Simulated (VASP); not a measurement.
Wanted: the native input for a VASP 6.6.1 run.

| Quantity | Value |
| --- | --- |
| Task | single point |
| Functional | PBE |
| Potentials or basis | VASP PAW PBE potentials, release 64 (Fe) |
| Cutoff | 520 eV |
| k mesh | 22 × 22 × 22 |
| Occupations | gaussian, width 0.05 eV |
| Spin | no spin polarisation |
| Dipole correction | no |
| Further INCAR settings | ALGO = Fast; EDIFF = 1e-06; NBANDS = 10 |

The structure of Fe lies in POSCAR:

```
Fe
1.0
   -1.3971028807      1.3971028807      1.3971028807
    1.3971028807     -1.3971028807      1.3971028807
    1.3971028807      1.3971028807     -1.3971028807
Fe
1
Direct
    0.0000000000      0.0000000000      0.0000000000
```

This cell differs from its parent crystal: volume scaled by 1.040.

One way to write it, as run:

INCAR

```
  PREC = Accurate
  ENCUT = 520
  EDIFF = 1E-6
  ISMEAR = 0
  SIGMA = 0.05
  LREAL = False
  LASPH = True
  NELM = 80
  ALGO = Fast
  ISIF = 2
  LWAVE = False
  LCHARG = True
  GGA = PE
  LELF = True
  LVHAR = True
  NBANDS = 10
```

KPOINTS

```
regular mesh
0
Gamma
  22 22 22
```

Potentials or basis: VASP PAW PBE potentials, release 64 (Fe).

Command:

```console
$ cat potpaw_PBE.64/Fe/POTCAR > POTCAR
$ mpirun -np 1 vasp_std > vasp.out
```

It gave:

The pressure is -10.0 GPa and the band gap on the k mesh is zero (band 4 reaches 7.27 eV, above the bottom of band 5 at 5.29 eV).

Caveat: the run has no spin polarisation.

Run time: 27 s on 1 thread of AMD EPYC 7R13 Processor (Zen 3) (shared host), peak memory 0.12 GiB.
